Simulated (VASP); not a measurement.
# Ge in VASP: single point with PBE

Aim: the single point of Ge with PBE.

All numbers are computed with VASP 6.6.1; they aren't measurements. Logs are shortened: lines on timing, memory, paths and dates and some standing lists are left out, and cuts for length are marked.

## (1) The cell of the first run

The cell holds a sheet with vacuum, 2 atoms: a = 4.030 Å, b = 4.030 Å, c = 14.680 Å, α = 90.00°, β = 90.00°, γ = 120.00°.

## (2) Single point, PBE

INCAR reads:

```
SYSTEM = Ge
  PREC = Accurate
  ENCUT = 410
  EDIFF = 1E-6
  ISMEAR = 0
  SIGMA = 0.03
  LREAL = .FALSE.
  LASPH = .TRUE.
  NELM = 120
  ALGO = Normal
  ISIF = 2
  LWAVE = .FALSE.
  LCHARG = .FALSE.
  LDIPOL = .TRUE.
  IDIPOL = 3
  DIPOL = 0.5 0.5 0.500
  GGA = PE
  NBANDS = 21
  GGA_COMPAT = .FALSE.
  NELMDL = -8
```

KPOINTS reads:

```
Automatic mesh
0
G
  12 12 1
  0 0 0
```

POSCAR reads:

```
Ge
1.0
    4.0300000000      0.0000000000      0.0000000000
   -2.0150000000      3.4900823773      0.0000000000
    0.0000000000      0.0000000000     14.6800000000
Ge
2
Direct
    0.3333330000      0.6666670000      0.4768392371
    0.6666670000      0.3333330000      0.5231607629
```

Potentials or basis: VASP PAW PBE potentials, release 64 (Ge_d).

Started as:

```sh
cat potpaw_PBE.64/Ge_d/POTCAR > POTCAR
mpirun -np 1 vasp_std > vasp.out
```

OUTCAR:

```text
SYSTEM = Ge
   PREC = Accurate
   ENCUT = 410
   EDIFF = 1E-6
   ISMEAR = 0
   LREAL = .FALSE.
   LASPH = .TRUE.
   NELM = 120
   ISIF = 2
   GGA = PE
   NELMDL = -8

 ion  position               nearest neighbor table
   1  0.333  0.667  0.477-   2 2.42   2 2.42   2 2.42
   2  0.667  0.333  0.523-   1 2.42   1 2.42   1 2.42

  LATTYP: Found a hexagonal cell.
 ALAT       =     4.0300000000
 C/A-ratio  =     3.6426799007

  Lattice vectors:

 A1 = (   4.0300000000,   0.0000000000,   0.0000000000)
 A2 = (  -2.0150000000,   3.4900823773,   0.0000000000)
 A3 = (   0.0000000000,   0.0000000000,  14.6800000000)

Analysis of symmetry for initial positions (statically):
=====================================================================
 Subroutine PRICEL returns:
 Original cell was already a primitive cell.

 Routine SETGRP: Setting up the symmetry group for a
 hexagonal supercell.

 Subroutine GETGRP returns: Found 12 space group operations
 (whereof 12 operations were pure point group operations)
 out of a pool of 24 trial point group operations.

The static configuration has the point symmetry D_3d.

Analysis of symmetry for dynamics (positions and initial velocities):
=====================================================================
 Subroutine PRICEL returns:
 Original cell was already a primitive cell.

 Routine SETGRP: Setting up the symmetry group for a
 hexagonal supercell.

 Subroutine GETGRP returns: Found 12 space group operations
 (whereof 12 operations were pure point group operations)
 out of a pool of 24 trial point group operations.

The dynamic configuration has the point symmetry D_3d.

 Subroutine INISYM returns: Found 12 space group operations
 (whereof 12 operations are pure point group operations),
 and found     1 'primitive' translations

----------------------------------------------------------------------------------------

                                     Primitive cell

  volume of cell :     206.4747

  direct lattice vectors                    reciprocal lattice vectors
     4.030000000  0.000000000  0.000000000     0.248138958  0.143263094  0.000000000
    -2.015000000  3.490082377  0.000000000     0.000000000  0.286526188  0.000000000
     0.000000000  0.000000000 14.680000000     0.000000000  0.000000000  0.068119891

  length of vectors
     4.030000000  4.030000000 14.680000000     0.286526188  0.286526188  0.068119891

  position of ions in fractional coordinates (direct lattice)
     0.333333000  0.666667000  0.476839237
     0.666667000  0.333333000  0.523160763

  ion indices of the primitive-cell ions
   primitive index   ion index
                 1           1
                 2           2

----------------------------------------------------------------------------------------

 KPOINTS: Automatic mesh

Automatic generation of k-mesh.
 Grid dimensions read from file:
 generate k-points for:   12   12    1

 Generating k-lattice:

  Cartesian coordinates                     Fractional coordinates (reciprocal lattice)
     0.020678246  0.011938591  0.000000000     0.083333333 -0.000000000  0.000000000
     0.000000000  0.023877182  0.000000000     0.000000000  0.083333333  0.000000000
     0.000000000  0.000000000  0.068119891     0.000000000  0.000000000  1.000000000

  Length of vectors
     0.023877182  0.023877182  0.068119891

  Shift w.r.t. Gamma in fractional coordinates (k-lattice)
     0.000000000  0.000000000  0.000000000

 Subroutine IBZKPT returns following result:
 ===========================================

 Found     19 irreducible k-points:

 Following reciprocal coordinates:
            Coordinates               Weight
  0.000000  0.000000  0.000000      1.000000
  0.083333  0.000000  0.000000      6.000000
  0.166667  0.000000  0.000000      6.000000
  0.250000  0.000000  0.000000      6.000000
  0.333333 -0.000000  0.000000      6.000000
  0.416667  0.000000  0.000000      6.000000
[... 11 lines left out ...]
  0.333333  0.250000  0.000000     12.000000
  0.333333  0.333333  0.000000      2.000000
   k-points           NKPTS =     19   k-points in BZ     NKDIM =     19   number of bands    NBANDS=     21
   number of dos      NEDOS =    301   number of ions     NIONS =      2
   total plane-waves  NPLWV =  76832
   dimension x,y,z NGX =    28 NGY =   28 NGZ =   98
   dimension x,y,z NGXF=    56 NGYF=   56 NGZF=  196
   ions per type =               2
   NGX,Y,Z   is equivalent  to a cutoff of  11.55, 11.55, 11.10 a.u.
   NGXF,Y,Z  is equivalent  to a cutoff of  23.10, 23.10, 22.20 a.u.
 SYSTEM =  Ge
   PREC   = accura    normal or accurate (medium, high low for compatibility)
   ISTART =      0    job   : 0-new  1-cont  2-samecut
   ICHARG =      2    charge: 1-file 2-atom 10-const
   ISPIN  =      1    spin polarized calculation?
   LNONCOLLINEAR =      F non collinear calculations
   LSORBIT =      F    spin-orbit coupling
   LASPH  =      T    aspherical Exc in radial PAW
   ENCUT  =  410.0 eV  30.13 Ry    5.49 a.u.   6.65  6.65 24.24*2*pi/ulx,y,z
   NELM   =    120;   NELMIN=  2; NELMDL= -8     # of ELM steps
   EDIFF  = 0.1E-05   stopping-criterion for ELM
   LREAL  =      F    real-space projection
   EDIFFG = 0.1E-04   stopping-criterion for IOM
   NSW    =      0    number of steps for IOM
   IBRION =     -1    ionic relax: 0-MD 1-quasi-New 2-CG
   NFREE  =      0    steps in history (QN), initial steepest desc. (CG)
   ISIF   =      2    stress and relaxation
   ISYM   =      2    0-nonsym 1-usesym 2-fastsym
   POTIM  = 0.5000    time-step for ionic-motion
   TEBEG  =    0.0;   TEEND  =   0.0 temperature during run
   PSTRESS=    0.0 pullay stress
   NELECT =      28.0000    total number of electrons
   NUPDOWN=      -1.0000    fix difference up-down
   EMIN   =  10.00;   EMAX   =-10.00  energy-range for DOS
   EFERMI =   0.00;   METHOD = LEGACY
   ISMEAR =     0;   SIGMA  =   0.03  broadening in eV -4-tet -1-fermi 0-gaus
   EFERMI_NEDOS =   21; number of points for ismear=-14 and -15
   IALGO  =     38    algorithm
   IMIX   =      4    mixing-type and parameters
     AMIX     =   0.40;   BMIX     =  1.00
     AMIX_MAG =   1.60;   BMIX_MAG =  1.00
  volume/ion in A,a.u.               =     103.24       696.68
  Fermi-wavevector in a.u.,A,eV,Ry     =   0.841082  1.589415  9.625030  0.707420
  Thomas-Fermi vector in A             =   1.955569
   LORBIT       =      0    0 simple, 1 ext, 2 COOP (PROOUT), +10 PAW based schemes
   GGA     = PE    functional components
   LHFCALC =     F    Hartree Fock is set to
   AEXX    =    0.0000 exact exchange contribution
   IVDW    =     0    specifies the selected vdW correction
   LEPSILON=     F    determine dielectric tensor
   LRPA    =     F    only Hartree local field effects (RPA)
 non-spin polarized calculation
 Gauss-broadening in eV      SIGMA  =   0.03
  energy-cutoff  :      410.00
  volume of cell :      206.47
 maximum number of plane-waves:      3925
 NGX is ok and might be reduce to    28

 number of electron      27.9999971 magnetization

 dipolmoment           0.000000      0.000000     -0.000000 electrons x Angstroem

 Free energy of the ion-electron system (eV)
  ---------------------------------------------------
  ext. energy  EPLUGINS =         0.00000000
  ---------------------------------------------------
  free energy    TOTEN  =        -8.07652413 eV

  energy without entropy =       -8.07605397  energy(sigma->0) =       -8.07628905

 E-fermi :  -2.4563     XC(G=0):  -3.1129

 val. band max:       -2.4562909789   @ k =   0.3333   0.3333   0.0000
 cond. band min:      -2.4562614098   @ k =   0.3333   0.3333   0.0000
 fundamental gap:      0.0000295691
 Fermi energy:        -2.4562761943

 k-point     1 :       0.0000    0.0000    0.0000
  band No.  band energies     occupation
      1     -26.9679      2.00000
      2     -26.9679      2.00000
      3     -26.9188      2.00000
      4     -26.9188      2.00000
      5     -26.9176      2.00000
      6     -26.8477      2.00000
[... 13 lines left out ...]
     20       2.0503      0.00000
     21       3.6142      0.00000

 k-point     2 :       0.0833    0.0000    0.0000
  band No.  band energies     occupation
      1     -26.9720      2.00000
      2     -26.9708      2.00000
      3     -26.9280      2.00000
      4     -26.9147      2.00000
      5     -26.9058      2.00000
      6     -26.8434      2.00000
[... 13 lines left out ...]
     20       2.1159      0.00000
     21       3.5683      0.00000

 k-point     3 :       0.1667    0.0000    0.0000
  band No.  band energies     occupation
      1     -26.9798      2.00000
      2     -26.9768      2.00000
      3     -26.9371      2.00000
      4     -26.9057      2.00000
      5     -26.8928      2.00000
      6     -26.8312      2.00000
[... 13 lines left out ...]
     20       2.4622      0.00000
     21       3.4346      0.00000

 k-point     4 :       0.2500    0.0000    0.0000
  band No.  band energies     occupation
      1     -26.9858      2.00000
      2     -26.9824      2.00000
      3     -26.9468      2.00000
      4     -26.8964      2.00000
      5     -26.8834      2.00000
      6     -26.8142      2.00000
[... 13 lines left out ...]
     20       3.3820      0.00000
     21       3.7140      0.00000

 k-point     5 :       0.3333   -0.0000    0.0000
  band No.  band energies     occupation
      1     -26.9878      2.00000
      2     -26.9861      2.00000
      3     -26.9568      2.00000
      4     -26.8896      2.00000
      5     -26.8790      2.00000
      6     -26.7998      2.00000
[... 13 lines left out ...]
     20       4.1268      0.00000
     21       4.8628      0.00000

 k-point     6 :       0.4167    0.0000    0.0000
  band No.  band energies     occupation
      1     -26.9881      2.00000
      2     -26.9858      2.00000
      3     -26.9661      2.00000
      4     -26.8859      2.00000
      5     -26.8782      2.00000
      6     -26.7990      2.00000
[... 13 lines left out ...]
     20       4.4448      0.00000
     21       4.7249      0.00000

 k-point     7 :       0.5000    0.0000    0.0000
  band No.  band energies     occupation
      1     -26.9886      2.00000
      2     -26.9830      2.00000
      3     -26.9713      2.00000
      4     -26.8848      2.00000
      5     -26.8783      2.00000
      6     -26.8001      2.00000
[... 13 lines left out ...]
     20       4.6079      0.00000
     21       4.9405      0.00000
[... 171 lines left out ...]
      1     -27.0022      2.00000
      2     -26.9801      2.00000
      3     -26.9679      2.00000
      4     -26.8852      2.00000
      5     -26.8515      2.00000
      6     -26.8055      2.00000
[... 13 lines left out ...]
     20       4.4696      0.00000
     21       4.7940      0.00000

 k-point    16 :       0.4167    0.1667    0.0000
  band No.  band energies     occupation
      1     -27.0037      2.00000
      2     -26.9777      2.00000
      3     -26.9720      2.00000
      4     -26.8818      2.00000
      5     -26.8531      2.00000
      6     -26.8037      2.00000
[... 13 lines left out ...]
     20       5.1904      0.00000
     21       5.3544      0.00000

 k-point    17 :       0.2500    0.2500    0.0000
  band No.  band energies     occupation
      1     -27.0051      2.00000
      2     -26.9800      2.00000
      3     -26.9670      2.00000
      4     -26.8855      2.00000
      5     -26.8368      2.00000
      6     -26.8136      2.00000
[... 13 lines left out ...]
     20       4.3486      0.00000
     21       4.6521      0.00000

 k-point    18 :       0.3333    0.2500    0.0000
  band No.  band energies     occupation
      1     -27.0095      2.00000
      2     -26.9771      2.00000
      3     -26.9720      2.00000
      4     -26.8800      2.00000
      5     -26.8313      2.00000
      6     -26.8113      2.00000
[... 13 lines left out ...]
     20       4.6385      0.00000
     21       5.1678      0.00000

 k-point    19 :       0.3333    0.3333    0.0000
  band No.  band energies     occupation
      1     -27.0124      2.00000
      2     -26.9747      2.00000
      3     -26.9747      2.00000
      4     -26.8777      2.00000
      5     -26.8140      2.00000
      6     -26.8140      2.00000
[... 13 lines left out ...]
     20       4.4051      0.00000
     21       4.5961      0.00000

------------------------ aborting loop because EDIFF is reached ----------------------------------------

 vacuum level on the upper side and lower side of the slab       (xc-potential included)        -0.172        -0.172

  FORCE on cell =-STRESS in cart. coord.  units (eV):
  Direction    XX          YY          ZZ          XY          YZ          ZX
  --------------------------------------------------------------------------------------
  -------------------------------------------------------------------------------------
  Total        0.0726831      0.0726831     -0.1036490      0.0000000      0.0000000     -0.0000000
  in kB        0.5639978      0.5639978     -0.8042828      0.0000000      0.0000000     -0.0000000
  external PRESSURE =       0.1079043 kB  Pullay stress =       0.0000000 kB

 VOLUME and BASIS-vectors are now :
 -----------------------------------------------------------------------------
  energy-cutoff  :      410.00
  volume of cell :      206.47
      direct lattice vectors                 reciprocal lattice vectors
     4.030000000  0.000000000  0.000000000     0.248138958  0.143263094  0.000000000
    -2.015000000  3.490082377  0.000000000     0.000000000  0.286526188  0.000000000
     0.000000000  0.000000000 14.680000000     0.000000000  0.000000000  0.068119891

 POSITION                                       TOTAL-FORCE (eV/Angst)
 -----------------------------------------------------------------------------------
     -0.00000      2.32672      7.00000         0.000000      0.000000     -0.012122
      2.01500      1.16336      7.68000        -0.000000      0.000000      0.012122
 -----------------------------------------------------------------------------------
    total drift:                                0.000000      0.000000      0.000000

  FREE ENERGIE OF THE ION-ELECTRON SYSTEM (eV)
  ---------------------------------------------------
  free  energy   TOTEN  =        -8.0765241282 eV

  energy  without entropy=       -8.0760539703  energy(sigma->0) =       -8.07628905

 vacuum level on the upper side and lower side of the slab         1.905         1.905
```

It took 1.7 min on 1 thread of Intel Xeon 8481C, shared host; peak memory 0.26 GiB.

What came out:

| Property | Result |
| --- | --- |
| Free energy | -8.0765 eV |
| Largest force | 0.012 eV/Å |
| Band gap on the k mesh | zero (filled and empty bands touch) |

Forces in eV/Å, atoms in the order of the input:
```
Ge   0.000  0.000 -0.012
Ge   0.000  0.000  0.012
```
